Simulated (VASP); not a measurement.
# Ca2SiN2 (P6/mmm) in VASP: relaxation of cell and atoms with PBE

Aim: the relaxation of cell and atoms of Ca2SiN2 with PBE.

Everything below comes from runs of VASP 6.6.1. Logs are shortened: lines on timing, memory, paths and dates and some standing lists are left out, and cuts for length are marked.

## (1) The cell of the first run

It takes space group P6/mmm (No. 191, hexagonal). Conventional cell: a = 5.501 Å, b = 5.501 Å, c = 5.140 Å, α = 90.00°, β = 90.00°, γ = 120.00°. Ca (site symmetry -6m2) has 3 Ca at 3.18 Å and 3 Si at 3.18 Å and 6 N at 3.74 Å within 4.2 Å. Within 2.6 Å of Si (site symmetry 6/mmm) lie 2 N at 1.98 Å. N (site symmetry 6mm) has 1 N at 1.18 Å within 1.6 Å.

The cell was generated, and may not be a known phase.

## (2) Relaxation of cell and atoms, PBE

Input file INCAR:

```
SYSTEM = Ca2SiN2
PREC = Accurate ; ENCUT = 600
EDIFF = 1E-7 ; ISMEAR = 0
SIGMA = 0.1 ; LREAL = .FALSE.
LASPH = .TRUE. ; NELM = 120
ALGO = Normal ; ISIF = 3
LWAVE = .FALSE. ; LCHARG = .FALSE.
GGA = PE ; IBRION = 2
NSW = 100 ; EDIFFG = -0.01
GGA_COMPAT = .FALSE. ; NELMIN = 4
```

Input file KPOINTS:

```
regular mesh
0
G
  12 12 8
  0 0 0
```

Input file POSCAR:

```
Ca2SiN2
1.0
    5.5012294988      0.0000000000      0.0000000000
   -2.7506147494      4.7642044980      0.0000000000
    0.0000000000      0.0000000000      5.1401488342
Ca Si N
2 1 2
Direct
    0.3333333333      0.6666666667      0.5000000000
    0.6666666667      0.3333333333      0.5000000000
    0.0000000000      0.0000000000      0.5000000000
    0.0000000000      0.0000000000      0.1145804835
    0.0000000000      0.0000000000      0.8854195165
```

Potentials or basis: VASP PAW PBE potentials, release 64 (Ca_sv, Si, N).

Started as:

```console
$ cat potpaw_PBE.64/Ca_sv/POTCAR potpaw_PBE.64/Si/POTCAR potpaw_PBE.64/N/POTCAR > POTCAR
$ mpirun -np 1 vasp_std > vasp.out
```

OUTCAR:

```text
SYSTEM = Ca2SiN2
   PREC = Accurate
   ENCUT = 600
   EDIFF = 1E-7
   ISMEAR = 0
   LREAL = .FALSE.
   LASPH = .TRUE.
   NELM = 120
   ISIF = 3
   GGA = PE
   IBRION = 2
   NSW = 100
   EDIFFG = -0.01
   NELMIN = 4

 ion  position               nearest neighbor table
   1  0.333  0.667  0.500-
   2  0.667  0.333  0.500-
   3  0.000  0.000  0.500-   4 1.98   5 1.98
   4  0.000  0.000  0.115-   5 1.18   3 1.98
   5  0.000  0.000  0.885-   4 1.18   3 1.98

  LATTYP: Found a hexagonal cell.
 ALAT       =     5.5012294988
 C/A-ratio  =     0.9343636428

  Lattice vectors:

 A1 = (   5.5012294988,   0.0000000000,   0.0000000000)
 A2 = (  -2.7506147494,   4.7642044980,   0.0000000000)
 A3 = (   0.0000000000,   0.0000000000,   5.1401488342)

Analysis of symmetry for initial positions (statically):
=====================================================================
 Subroutine PRICEL returns:
 Original cell was already a primitive cell.

 Routine SETGRP: Setting up the symmetry group for a
 hexagonal supercell.

 Subroutine GETGRP returns: Found 24 space group operations
 (whereof 24 operations were pure point group operations)
 out of a pool of 24 trial point group operations.

The static configuration has the point symmetry D_6h.

Analysis of symmetry for dynamics (positions and initial velocities):
=====================================================================
 Subroutine PRICEL returns:
 Original cell was already a primitive cell.

 Routine SETGRP: Setting up the symmetry group for a
 hexagonal supercell.

 Subroutine GETGRP returns: Found 24 space group operations
 (whereof 24 operations were pure point group operations)
 out of a pool of 24 trial point group operations.

The dynamic configuration has the point symmetry D_6h.

 Subroutine INISYM returns: Found 24 space group operations
 (whereof 24 operations are pure point group operations),
 and found     1 'primitive' translations

----------------------------------------------------------------------------------------

                                     Primitive cell

  volume of cell :     134.7181

  direct lattice vectors                    reciprocal lattice vectors
     5.501229499  0.000000000  0.000000000     0.181777546  0.104949315  0.000000000
    -2.750614749  4.764204498  0.000000000     0.000000000  0.209898631  0.000000000
     0.000000000  0.000000000  5.140148834     0.000000000  0.000000000  0.194546896

  length of vectors
     5.501229499  5.501229499  5.140148834     0.209898631  0.209898631  0.194546896

  position of ions in fractional coordinates (direct lattice)
     0.333333333  0.666666667  0.500000000
     0.666666667  0.333333333  0.500000000
     0.000000000  0.000000000  0.500000000
     0.000000000  0.000000000  0.114580483
     0.000000000  0.000000000  0.885419517

  ion indices of the primitive-cell ions
   primitive index   ion index
                 1           1
                 2           2
                 3           3
                 4           4
                 5           5

----------------------------------------------------------------------------------------

 KPOINTS: regular mesh

Automatic generation of k-mesh.
 Grid dimensions read from file:
 generate k-points for:   12   12    8

 Generating k-lattice:

  Cartesian coordinates                     Fractional coordinates (reciprocal lattice)
     0.015148129  0.008745776  0.000000000     0.083333333 -0.000000000  0.000000000
     0.000000000  0.017491553  0.000000000     0.000000000  0.083333333  0.000000000
     0.000000000  0.000000000  0.024318362     0.000000000  0.000000000  0.125000000

  Length of vectors
     0.017491553  0.017491553  0.024318362

  Shift w.r.t. Gamma in fractional coordinates (k-lattice)
     0.000000000  0.000000000  0.000000000

 Subroutine IBZKPT returns following result:
 ===========================================

 Found     95 irreducible k-points:

 Following reciprocal coordinates:
            Coordinates               Weight
  0.000000  0.000000  0.000000      1.000000
  0.083333 -0.000000  0.000000      6.000000
  0.166667 -0.000000  0.000000      6.000000
  0.250000 -0.000000  0.000000      6.000000
  0.333333 -0.000000  0.000000      6.000000
  0.416667  0.000000  0.000000      6.000000
[... 16 lines left out ...]
  0.250000 -0.000000  0.125000     12.000000
  0.333333 -0.000000  0.125000     12.000000
 [... further k-points ...]
   k-points           NKPTS =     95   k-points in BZ     NKDIM =     95   number of bands    NBANDS=     21
   number of dos      NEDOS =    301   number of ions     NIONS =      5
   total plane-waves  NPLWV =  96768
   dimension x,y,z NGX =    48 NGY =   48 NGZ =   42
   dimension x,y,z NGXF=    96 NGYF=   96 NGZF=   84
   ions per type =               2   1   2
   NGX,Y,Z   is equivalent  to a cutoff of  14.51, 14.51, 13.58 a.u.
   NGXF,Y,Z  is equivalent  to a cutoff of  29.01, 29.01, 27.17 a.u.
 SYSTEM =  Ca2SiN2
   PREC   = accura    normal or accurate (medium, high low for compatibility)
   ISTART =      0    job   : 0-new  1-cont  2-samecut
   ICHARG =      2    charge: 1-file 2-atom 10-const
   ISPIN  =      1    spin polarized calculation?
   LNONCOLLINEAR =      F non collinear calculations
   LSORBIT =      F    spin-orbit coupling
   LASPH  =      T    aspherical Exc in radial PAW
   ENCUT  =  600.0 eV  44.10 Ry    6.64 a.u.  10.99 10.99 10.27*2*pi/ulx,y,z
   NELM   =    120;   NELMIN=  4; NELMDL= -5     # of ELM steps
   EDIFF  = 0.1E-06   stopping-criterion for ELM
   LREAL  =      F    real-space projection
   EDIFFG = -.1E-01   stopping-criterion for IOM
   NSW    =    100    number of steps for IOM
   IBRION =      2    ionic relax: 0-MD 1-quasi-New 2-CG
   NFREE  =      1    steps in history (QN), initial steepest desc. (CG)
   ISIF   =      3    stress and relaxation
   ISYM   =      2    0-nonsym 1-usesym 2-fastsym
   POTIM  = 0.5000    time-step for ionic-motion
   TEBEG  =    0.0;   TEEND  =   0.0 temperature during run
   PSTRESS=    0.0 pullay stress
   NELECT =      34.0000    total number of electrons
   NUPDOWN=      -1.0000    fix difference up-down
   EMIN   =  10.00;   EMAX   =-10.00  energy-range for DOS
   EFERMI =   0.00;   METHOD = LEGACY
   ISMEAR =     0;   SIGMA  =   0.10  broadening in eV -4-tet -1-fermi 0-gaus
   EFERMI_NEDOS =   21; number of points for ismear=-14 and -15
   IALGO  =     38    algorithm
   IMIX   =      4    mixing-type and parameters
     AMIX     =   0.40;   BMIX     =  1.00
     AMIX_MAG =   1.60;   BMIX_MAG =  1.00
  volume/ion in A,a.u.               =      26.94       181.82
  Fermi-wavevector in a.u.,A,eV,Ry     =   1.034568  1.955051 14.562746  1.070332
  Thomas-Fermi vector in A             =   2.168870
   LORBIT       =      0    0 simple, 1 ext, 2 COOP (PROOUT), +10 PAW based schemes
   GGA     = PE    functional components
   LHFCALC =     F    Hartree Fock is set to
   AEXX    =    0.0000 exact exchange contribution
   IVDW    =     0    specifies the selected vdW correction
   LEPSILON=     F    determine dielectric tensor
   LRPA    =     F    only Hartree local field effects (RPA)
 conjugate gradient relaxation of ions
 non-spin polarized calculation
 Gauss-broadening in eV      SIGMA  =   0.10
  energy-cutoff  :      600.00
  volume of cell :      134.72
 maximum number of plane-waves:      4527
 NGX is ok and might be reduce to    48

--------------------------------------- Ionic step        1  -------------------------------------------

 number of electron      34.0000003 magnetization

 Free energy of the ion-electron system (eV)
  ---------------------------------------------------
  ext. energy  EPLUGINS =         0.00000000
  ---------------------------------------------------
  free energy    TOTEN  =       -23.61785796 eV

  energy without entropy =      -23.59402558  energy(sigma->0) =      -23.60594177

------------------------ aborting loop because EDIFF is reached ----------------------------------------

  FORCE on cell =-STRESS in cart. coord.  units (eV):
  Direction    XX          YY          ZZ          XY          YZ          ZX
  --------------------------------------------------------------------------------------
  -------------------------------------------------------------------------------------
  Total        0.6167610      0.6167610     -0.0980205      0.0000000      0.0000000      0.0000000
  in kB        7.3350254      7.3350254     -1.1657395      0.0000000      0.0000000      0.0000000
  external PRESSURE =       4.5014371 kB  Pullay stress =       0.0000000 kB
[... 297 lines left out ...]
  energy  without entropy=      -23.6023509087  energy(sigma->0) =      -23.61499536

--------------------------------------- Ionic step        9  -------------------------------------------

 number of electron      34.0000004 magnetization

 Free energy of the ion-electron system (eV)
  ---------------------------------------------------
  ext. energy  EPLUGINS =         0.00000000
  ---------------------------------------------------
  free energy    TOTEN  =       -23.62765600 eV

  energy without entropy =      -23.60231028  energy(sigma->0) =      -23.61498314

 E-fermi :   2.6946     XC(G=0):  -7.7930

 val. band max:        2.6819721668   @ k =   0.1667   0.0833   0.0000
 cond. band min:       2.7017612657   @ k =   0.1667  -0.0000   0.5000
 fundamental gap:      0.0197890988
 Fermi energy:         2.6945959840

 k-point     1 :       0.0000    0.0000    0.0000
  band No.  band energies     occupation
      1     -39.7777      2.00000
      2     -39.7000      2.00000
      3     -20.8866      2.00000
      4     -20.8866      2.00000
      5     -20.8481      2.00000
      6     -20.7694      2.00000
[... 550 lines left out ...]
      5     -20.8320      2.00000
      6     -20.7864      2.00000
[... 13 lines left out ...]
     20       3.1388      0.00000
     21       3.8239      0.00000

 [... further k-points ...]

------------------------ aborting loop because EDIFF is reached ----------------------------------------

  FORCE on cell =-STRESS in cart. coord.  units (eV):
  Direction    XX          YY          ZZ          XY          YZ          ZX
  --------------------------------------------------------------------------------------
  -------------------------------------------------------------------------------------
  Total        0.0056632      0.0056632      0.0316574     -0.0000000      0.0000000      0.0000000
  in kB        0.0665663      0.0665663      0.3721083     -0.0000000      0.0000000      0.0000000
  external PRESSURE =       0.1684136 kB  Pullay stress =       0.0000000 kB
[... 20 lines left out ...]
  FREE ENERGIE OF THE ION-ELECTRON SYSTEM (eV)
  ---------------------------------------------------
  free  energy   TOTEN  =       -23.6276560014 eV

  energy  without entropy=      -23.6023102823  energy(sigma->0) =      -23.61498314

 reached required accuracy - stopping structural energy minimisation
```

Run time: 50 min. Hardware: 1 thread of Intel Xeon Platinum 8375C at 2.90GHz (Ice Lake), shared host; peak memory 0.56 GiB.

What came out:

| Quantity | Value |
| --- | --- |
| Free energy | -23.6277 eV |
| Relaxed volume | 27.26 Å³/atom |
| Relaxed cell | a = 5.559 Å, b = 5.559 Å, c = 5.092 Å, α = 90.00°, β = 90.00°, γ = 120.00° |
| Space group after relaxing (to 0.1 Å) | P6/mmm (No. 191) |
| Energy gained by relaxing | 2.0 meV/atom |
| Ionic steps | 9 |
| Pressure after relaxing | 0.0 GPa |
| Band gap on the k mesh | zero (bands 17 and 18 overlap by 0.88 eV) |

Forces on the atoms (eV/Å):
```
Ca   0.000  0.000  0.000
Ca   0.000  0.000  0.000
Si   0.000  0.000  0.000
N    0.000  0.000 -0.002
N    0.000  0.000  0.002
```

The path:
| step | energy change (eV) | largest force (eV/Å) | pressure (GPa) | volume (Å³) |
| --- | --- | --- | --- | --- |
| 1 | 0.0000 | 0.3979 | 0.45 | 134.72 |
| 2 | 0.0271 | 1.9449 | -1.26 | 136.20 |
| 3 | -0.0024 | 0.1693 | 0.05 | 135.03 |
| 4 | -0.0094 | 0.0277 | 0.04 | 135.92 |
| 5 | -0.0098 | 0.0134 | 0.04 | 136.18 |
| 6 | -0.0098 | 0.0172 | 0.04 | 136.20 |
| 7 | -0.0097 | 0.1372 | -0.08 | 136.39 |
| 8 | -0.0098 | 0.0101 | 0.02 | 136.23 |
| 9 | -0.0098 | 0.0024 | 0.02 | 136.31 |

Final structure:
```xyz
5
Lattice="5.5595 0.0000 0.0000 -2.7797 4.8147 0.0000 0.0000 0.0000 5.0923" Properties=species:S:1:pos:R:3 pbc="T T T"
Ca    0.0000    3.2098    2.5462
Ca    2.7797    1.6049    2.5462
Si    0.0000    0.0000    2.5462
N     0.0000    0.0000    0.5912
N     5.5595    0.0000    4.5011
```

Levels at points of the mesh, in eV from the Fermi level:
```csv
k point,band 14,band 15,band 16,band 17,band 18,band 19,band 20,band 21
"(0.00, 0.00, 0.00)",-3.36,-1.23,-1.23,-0.91,0.13,0.13,1.20,1.20
"(0.50, 0.00, 0.00)",-2.50,-2.36,-0.84,-0.52,-0.21,-0.11,0.65,1.12
"(0.00, 0.00, 0.50)",-4.59,-2.54,-2.54,-0.11,0.98,1.08,1.08,1.45
"(0.50, 0.00, 0.50)",-4.01,-3.31,-2.33,0.02,0.55,0.72,0.94,1.14
```

Caveat: the standard files for N, O and F lose accuracy on very short bonds.
